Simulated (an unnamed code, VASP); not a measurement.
**Al3BSb2: VASP beside the unnamed code**

INCAR

```
ALGO     = Normal         # electronic algorithm
EDIFF    = 1E-7           # SCF threshold, eV
ENCUT    = 520            # plane-wave cutoff, eV
GGA      = PE             # functional
ISIF     = 2              # what is computed and relaxed
ISMEAR   = 0              # smearing method
LASPH    = True           # aspherical terms in the spheres
LCHARG   = False          # write CHGCAR
LREAL    = False          # projectors in reciprocal space
LWAVE    = False          # write WAVECAR
NBANDS   = 34             # bands
NELM     = 60             # most SCF steps
PREC     = Accurate       # precision mode
SIGMA    = 0.2            # smearing width, eV
```

File KPOINTS:

```
k-points
0
Gamma
  6 4 6
```

POSCAR

```
Al3BSb2
1.0
    4.2802032717      0.0000000000      0.0000000000
    0.0000000000      0.0000000000     -6.5708910591
   -2.1401016359      9.2251740613      0.0000000000
Al B Sb
6 2 4
Direct
    0.9255791007      0.7500000000      0.8511582013
    0.9255791007      0.2500000000      0.8511582013
    0.0744208993      0.7500000000      0.1488417987
    0.0744208993      0.2500000000      0.1488417987
    0.5000000000      0.5000000000      0.0000000000
    0.5000000000      1.0000000000      0.0000000000
    0.0000000000      0.5000000000      0.0000000000
    0.0000000000      1.0000000000      0.0000000000
    0.3338491706      0.7500000000      0.6676983413
    0.3338491706      0.2500000000      0.6676983413
    0.6661508294      0.7500000000      0.3323016587
    0.6661508294      0.2500000000      0.3323016587
```

Input for the unnamed code:

```yaml
crystal:
  lattice:
    - [4.2802032717, 0.0, 0.0]
    - [0.0, 0.0, -6.5708910591]
    - [-2.1401016359, 9.2251740613, 0.0]
  atoms:
    - { symbol: Al, position: [0.9255791007, 0.75, 0.8511582013] }
    - { symbol: Al, position: [0.9255791007, 0.25, 0.8511582013] }
    - { symbol: Al, position: [0.0744208993, 0.75, 0.1488417987] }
    - { symbol: Al, position: [0.0744208993, 0.25, 0.1488417987] }
    - { symbol: Al, position: [0.5, 0.5, 0.0] }
    - { symbol: Al, position: [0.5, 1.0, 0.0] }
    - { symbol: B, position: [0.0, 0.5, 0.0] }
    - { symbol: B, position: [0.0, 1.0, 0.0] }
    - { symbol: Sb, position: [0.3338491706, 0.75, 0.6676983413] }
    - { symbol: Sb, position: [0.3338491706, 0.25, 0.6676983413] }
    - { symbol: Sb, position: [0.6661508294, 0.75, 0.3323016587] }
    - { symbol: Sb, position: [0.6661508294, 0.25, 0.3323016587] }
basis:
  ecutwfc: 420
kpoints:
  mp_grid: { grid: [6, 4, 6] }
hamiltonian:
  xc: pbe
scf:
  occupations: { method: gaussian, width: 0.2 }
  lower_state_search: "off"
output:
  forces: true
  stress: true
  eigenvalues: true
```

Alike in both runs: task single point; functional PBE; k mesh 6 × 4 × 6; occupations gaussian, width 0.2 eV; no spin polarisation.

|  | VASP | unnamed code |
| --- | --- | --- |
| version | VASP 6.6.1 | unnamed code |
| potentials or method | VASP PAW PBE potentials, release 64 (Al, B, Sb) | scalar-relativistic, plane waves, PAW |
| plane-wave cutoff (eV) | 520 | 420 |
| valence electrons in the cell | 44 | 84 |

The unnamed code gave:

* gap on the k mesh at the Fermi level (eV): none
* pressure (GPa): -0.1
* traceless stress, the component that is largest in VASP (GPa): 1.63
* rms of the force components (eV/Å): 0.010

Which values does VASP return?

gap on the k mesh at the Fermi level (eV): none; pressure (GPa): -0.1; traceless stress, the component that is largest in VASP (GPa): 1.57; rms of the force components (eV/Å): 0.009.

Atom by atom the forces differ by 0.011 eV/Å (rms over components). A gap of «none» marks a metal or a gap that the smearing closes. VASP's potentials hold 44 valence electrons a cell and the unnamed code's 84, so a difference there can come from the potentials and not from the codes.

Neither program's run includes spin-orbit coupling.

Run times:

|  | VASP | unnamed code |
| --- | --- | --- |
| wall time | not given | 11 s |
| run on | 1 core | 1 thread |
| processor | Intel Xeon 6975P-C (Granite Rapids) | AMD EPYC 9R45 (Zen 5) |
| launch command | `mpirun -np 1 vasp_std > vasp.out` | `dft run input.yaml --threads 1 --pin off --max-ram 2560MiB --backend cpu --events-out ev --progress --plain --runs-dir out` |

Each run was timed once on a shared host, so it is rough. A time includes anything else that the run computed. The unnamed code was a development build. These times show the scale of the cost.
